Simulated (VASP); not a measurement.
Input of a VASP 6.6.1 run:

INCAR

```
PREC     = Accurate       # precision mode
ENCUT    = 600            # plane-wave cutoff, eV
EDIFF    = 1E-6           # SCF threshold, eV
ISMEAR   = 0              # smearing method
SIGMA    = 0.2            # smearing width, eV
LREAL    = F              # projectors in reciprocal space
LASPH    = T              # aspherical terms in the spheres
NELM     = 120            # most SCF steps
ALGO     = Normal         # electronic algorithm
ISIF     = 2              # what is computed and relaxed
LWAVE    = F              # write WAVECAR
LCHARG   = F              # write CHGCAR
GGA      = PE             # functional
NBANDS   = 30             # bands
GGA_COMPAT= F
```

KPOINTS

```
regular mesh
0
Gamma
  3 3 4
```

File POSCAR:

```
NbC7
1.0
    4.4479020865      0.0000000000      0.0000000000
   -2.2239510433      3.8519962005      0.0000000000
    0.0000000000      0.0000000000      4.4928974732
Nb C
1 7
Direct
    0.6666666667      0.3333333333      0.0000000000
    0.1094890918      0.2189781835      0.0000000000
    0.1094890918      0.8905109082      0.0000000000
    0.7810218165      0.8905109082      0.0000000000
    0.8929608532      0.4464804266      0.5000000000
    0.5535195734      0.4464804266      0.5000000000
    0.5535195734      0.1070391468      0.5000000000
    0.0000000000      0.0000000000      0.5000000000
```

Potentials or basis: VASP PAW PBE potentials, release 64 (Nb_sv, C).

The run is started by

```bash
$ cat potpaw_PBE.64/Nb_sv/POTCAR potpaw_PBE.64/C/POTCAR > POTCAR
$ mpirun -np 1 vasp_std > vasp.out
```

**Question.** Estimate the band gap on the k mesh.

**Answer.** Zero (an odd number of electrons rules out a gap without spin polarisation).

**Question.** Estimate the pressure.

**Answer.** 0.3 GPa.

**Question.** Predict the largest force.

**Answer.** 0.096 eV/Å.

Forces on the atoms (eV/Å):
```
Nb   0.000  0.000  0.000
C    0.000  0.096  0.000
C    0.083 -0.048  0.000
C   -0.083 -0.048  0.000
C    0.048  0.028  0.000
C   -0.048  0.028  0.000
C    0.000 -0.055  0.000
C    0.000  0.000  0.000
```

Caveat: the k points lie up to 0.54 Å⁻¹ apart, too coarse for converged energies and pressures of a metal; an odd number of electrons without spin polarisation forces a metal; a magnetic or distorted state may lie lower.

The PBE single point behind this (8 atoms in its input) took 37 s of wall time on one MPI rank of Intel Xeon 8481C. The host was shared with other jobs.
